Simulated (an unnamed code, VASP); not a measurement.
**ZrS: VASP beside the unnamed code**

Contents of INCAR:

```
PREC = Accurate ; ENCUT = 520
EDIFF = 1E-6 ; ISMEAR = 0
SIGMA = 0.15 ; LREAL = False
LASPH = True ; NELM = 60
ALGO = Normal ; ISIF = 2
LWAVE = False ; LCHARG = True
GGA = PS ; LELF = True
LVHAR = True ; NBANDS = 16
```

KPOINTS

```
Automatic mesh
0
Gamma
  16 16 16
```

File POSCAR:

```
ZrS
1.0
    0.0000000000      2.7081537772      2.4025403156
    2.6394359574      0.0000000000      2.4025403156
    2.6394359574      2.7081537772      0.0000000000
Zr S
1 1
Direct
    0.0000000000      0.0000000000      0.0000000000
    0.5000000000      0.5000000000      0.5000000000
```

Input for the unnamed code:

```yaml
crystal:
  lattice:
    - [0.0, 2.7081537772, 2.4025403156]
    - [2.6394359574, 0.0, 2.4025403156]
    - [2.6394359574, 2.7081537772, 0.0]
  atoms:
    - { symbol: Zr, position: [0.0, 0.0, 0.0] }
    - { symbol: S, position: [0.5, 0.5, 0.5] }
basis:
  ecutwfc: 420
kpoints:
  mp_grid: { grid: [16, 16, 16] }
hamiltonian:
  xc: pbesol
  pseudopotentials: { kind: paw, paw: { folder: soft_1 } }
scf:
  occupations: { method: gaussian, width: 0.15 }
output:
  forces: true
  stress: true
  eigenvalues: true
```

Change from the starting cell: strain +e along x and -e along y -0.0133, strain +e along z and -e/2 along x and y -0.0700.

Alike in both runs: task single point; functional PBEsol; k mesh 16 × 16 × 16; occupations gaussian, width 0.15 eV; no spin polarisation.

|  | VASP | unnamed code |
| --- | --- | --- |
| version | VASP 6.6.1 | unnamed code |
| potentials or method | VASP PAW PBE potentials, release 64 (Zr_sv, S) | scalar-relativistic, plane waves, PAW |
| plane-wave cutoff (eV) | 520 | 420 |
| valence electrons in the cell | 18 | 18 |

```csv
,VASP,unnamed code,unnamed code less VASP
gap on the k mesh at the Fermi level (eV),none,none,-
pressure (GPa),5.9,5.7,-0.20
"traceless stress, the component that is largest in VASP (GPa)",27.69,27.55,-0.133
```

VASP's potentials were made for PBE, not for PBEsol, and the unnamed code warns of the same on its side. A gap of «none» marks a metal or a gap that the smearing closes.

Time and hardware:

- unnamed code: 33 s of wall time on 1 thread of an Arm Neoverse N1, started by `dft run input.yaml --threads 1 --pin off --max-ram 2048MiB --backend cpu --events-out ev --progress --plain --runs-dir out`.

Each run was timed once on a host shared with other jobs, which can slow it. A run may also have computed things that aren't shown. The unnamed code was a development build.
